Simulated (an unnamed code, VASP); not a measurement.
MoS2 in VASP and in the unnamed code

Contents of INCAR:

```
SYSTEM = MoS2
ALGO = Normal ; DIPOL = 0.5 0.5 0.364
EDIFF = 1E-6 ; ENCUT = 400
GGA = PS ; GGA_COMPAT = .FALSE.
IDIPOL = 3 ; ISIF = 2
ISMEAR = 0 ; IVDW = 13
LASPH = .TRUE. ; LCHARG = .TRUE.
LDIPOL = .TRUE. ; LELF = .TRUE.
LREAL = .FALSE. ; LVACPOTAV = .TRUE.
LVHAR = .TRUE. ; LWAVE = .FALSE.
NBANDS = 20 ; NELM = 120
NELMDL = -8 ; PREC = Accurate
SIGMA = 0.04
```

KPOINTS

```
k-points
0
G
  12 12 1
  0 0 0
```

POSCAR

```
MoS2
1.0
    3.1279532773      0.0000000000      0.0000000000
   -1.5639766387      2.7088869999      0.0000000000
    0.0000000000      0.0000000000     24.4600000000
S Mo
2 1
Direct
    0.6666666667      0.3333333333      0.3003623801
    0.6666666667      0.3333333333      0.4279000016
    0.3333333333      0.6666666667      0.3641534262
```

Input for the unnamed code:

```yaml
crystal:
  lattice:
    - [3.1279532773, 0.0, 0.0]
    - [-1.5639766387, 2.7088869999, 0.0]
    - [0.0, 0.0, 24.46]
  atoms:
    - { symbol: S, position: [0.6666666667, 0.3333333333, 0.3003623801] }
    - { symbol: Mo, position: [0.3333333333, 0.6666666667, 0.3641534262] }
    - { symbol: S, position: [0.6666666667, 0.3333333333, 0.4279000016] }
basis:
  ecutwfc: 420
kpoints:
  mp_grid: { grid: [12, 12, 1] }
hamiltonian:
  xc: pbesol
  dispersion: d4
  pseudopotentials: { kind: paw, paw: { folder: soft_1 } }
scf:
  occupations: { method: gaussian, width: 0.04 }
  n_extra_bands: 7
  max_iter: 160
output:
  forces: true
  eigenvalues: true
  write_density: true
  write_potential: true
  elf: true
  volumetric_format: npy
efield:
  axis: 3
  dipole_correction: true
```

Alike in both runs: task single point; functional PBEsol; dispersion D4; k mesh 12 × 12 × 1; occupations gaussian, width 0.04 eV; no spin polarisation.

```csv
,VASP,unnamed code
version,VASP 6.6.1,unnamed code
potentials or method,"VASP PAW PBE potentials, release 64 (S, Mo_sv), cutoff 400 eV","scalar-relativistic, plane waves, PAW"
valence electrons in the cell,26,26
```

```csv
,VASP,unnamed code,unnamed code less VASP
gap on the k mesh at the Fermi level (eV),1.86,1.85,-0.005
least direct gap on the mesh (eV),1.86,1.85,-0.005
rms of the force components (eV/Å),0.009,0.009,+0.0001
```

VASP's potentials were made for PBE, not for PBEsol, and the unnamed code warns of the same on its side.

Time and hardware:

|  | VASP | unnamed code |
| --- | --- | --- |
| wall time | not given | 4.6 s |
| run on | 1 core | 2 threads |
| processor | Intel Xeon Platinum 8481C (Sapphire Rapids) | AMD EPYC 7R43 (Zen 3) |
| launch command | `mpirun -np 1 vasp_std > vasp.out` | `dft run input.yaml --threads 2 --pin off --max-ram 5120MiB --backend cpu --events-out ev --progress --plain --runs-dir out` |

Each time is that of a single run on a shared host, so it is rough. A run may also have computed things that aren't shown. The unnamed code was a development build.
